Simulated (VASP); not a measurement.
Input of a VASP 6.6.1 run:

The input INCAR:

```
SYSTEM = Pt
PREC = Accurate
ENCUT = 600
EDIFF = 1E-6
ISMEAR = 0
SIGMA = 0.1
LREAL = .False.
LASPH = .True.
NELM = 80
ALGO = Normal
ISIF = 3
LWAVE = .False.
LCHARG = .False.
GGA = PS
IBRION = 2
NSW = 90
EDIFFG = -0.04
```

The input KPOINTS:

```
Automatic mesh
0
Gamma
  6 6 2
  0 0 0
```

Contents of POSCAR:

```
Pt
1.0
    3.0691535342      0.0000000000      0.0000000000
   -1.5345767671      2.6579649287      0.0000000000
    0.0000000000      0.0000000000      8.3590766987
Pt
4
Direct
    0.0000000000      0.0000000000      0.2500000000
    0.0000000000      0.0000000000      0.7500000000
    0.3333333333      0.6666666667      0.7500000000
    0.6666666667      0.3333333333      0.2500000000
```

Potentials or basis: VASP PAW PBE potentials, release 64 (Pt).

Command:

```bash
$ cat potpaw_PBE.64/Pt/POTCAR > POTCAR
$ mpirun -np 1 vasp_std > vasp.out
```

(1) What does it give for the relaxed cell?

(2) What does it give for the band gap on the k mesh?

(3) Estimate the relaxed volume.

(4) What does it give for the space group after relaxing (to 0.1 Å)?

Answers

(1) a = 4.295 Å, b = 4.295 Å, c = 4.918 Å, α = 90.00°, β = 90.00°, γ = 120.00°.

(2) zero (bands 20 and 21 overlap by 1.68 eV).

(3) 19.64 Å³/atom.

(4) P6_3/mmc (No. 194).

Caveat: the k points lie up to 0.64 Å⁻¹ apart in the final cell, too coarse for converged energies and pressures of a metal; the volume moved by over 15 % at a fixed basis, so the end points are rough; the PAW data sets were made with another functional, which shifts forces and pressure a little; spin-orbit coupling is left out, which moves the levels of the heavy elements.

Run time: the PBEsol cell relaxation behind this (4 atoms in its input) took 7.7 min of wall time on one MPI rank of Intel Xeon Platinum 8559C (Emerald Rapids). The host was shared with other jobs, which can slow a run.
